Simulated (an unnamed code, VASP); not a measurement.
## Cd2Te3 in VASP and in the unnamed code

```
CELL_PARAMETERS angstrom
4.26228 0.00000 0.00000
-2.13114 3.69124 0.00000
0.00000 0.00000 9.45822
ATOMIC_POSITIONS crystal
Cd 0.33333 0.66667 0.19417
Cd 0.66667 0.33333 0.80583
Te 0.00000 0.00000 0.00000
Te 0.33333 0.66667 0.63210
Te 0.66667 0.33333 0.36790
```

Alike in both runs: functional PBE; k mesh 12 × 12 × 4; occupations gaussian, width 0.1 eV; no spin polarisation.

The unnamed code relaxed the structure, and its values are those at the end. VASP's run is a single point on that final structure, the one shown.

```csv
,VASP,unnamed code
version,VASP 6.6.1,unnamed code
potentials or method,"VASP PAW PBE potentials, release 64 (Cd, Te)","scalar-relativistic, plane waves, PAW"
plane-wave cutoff (eV),520,420
valence electrons in the cell,42,88
```

|  | VASP | unnamed code | unnamed code less VASP |
| --- | --- | --- | --- |
| gap on the k mesh at the Fermi level (eV) | none | none | - |
| pressure (GPa) | 0.1 | 0.0 | -0.12 |
| rms of the force components (eV/Å) | 0.008 | 0.000 | -0.0079 |

A gap of «none» marks a metal or a gap that the smearing closes. The functional is the same, so the differences come from potentials, cutoffs and numerics. VASP's potentials hold 42 valence electrons a cell and the unnamed code's 88, so a difference there can come from the potentials and not from the codes.

Spin-orbit coupling is off throughout.

Cost of the runs:

- unnamed code: 152 s of wall time on 1 thread of an Intel Xeon Platinum 8375C (Ice Lake), started by `dft run input.yaml --threads 1 --pin off --max-ram 2560MiB --backend cpu --events-out ev --progress --plain --runs-dir out`.

Each run was timed once on a host shared with other jobs, which can slow it. The unnamed code's time covers its whole relaxation, of 6 steps. The unnamed code was a development build. These times show the scale of the cost.
